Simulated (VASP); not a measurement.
Here is a VASP 6.6.1 calculation.

INCAR

```
PREC = Accurate
ENCUT = 520
EDIFF = 1E-6
ISMEAR = -1
SIGMA = 0.06122561905347299
LREAL = False
LASPH = True
NELM = 80
ALGO = Normal
ISIF = 2
LWAVE = False
LCHARG = True
GGA = PE
LELF = True
LVHAR = True
NBANDS = 17
```

Contents of KPOINTS:

```
regular mesh
0
Gamma
  11 11 11
```

The input POSCAR:

```
Cl2O
1.0
    0.0000000000      3.0498025585      3.0498025585
    3.0498025585      0.0000000000      3.0498025585
    3.0498025585      3.0498025585      0.0000000000
Cl O
2 1
Direct
    0.2500000000      0.2500000000      0.2500000000
    0.7500000000      0.7500000000      0.7500000000
    0.0000000000      0.0000000000      0.0000000000
```

Potentials or basis: VASP PAW PBE potentials, release 64 (Cl, O).

The run is started by

```sh
$ cat potpaw_PBE.64/Cl/POTCAR potpaw_PBE.64/O/POTCAR > POTCAR
$ mpirun -np 1 vasp_std > vasp.out
```

What does it give for the pressure?

-1.6 GPa.

Predict the band gap on the k mesh.

zero (bands 10 and 11 overlap by 0.28 eV).

The PBE single point behind this (3 atoms in its input) took 52 s of wall time on one MPI rank of Intel Xeon Platinum 8488C (Sapphire Rapids). The host was shared with other jobs, which can slow a run.
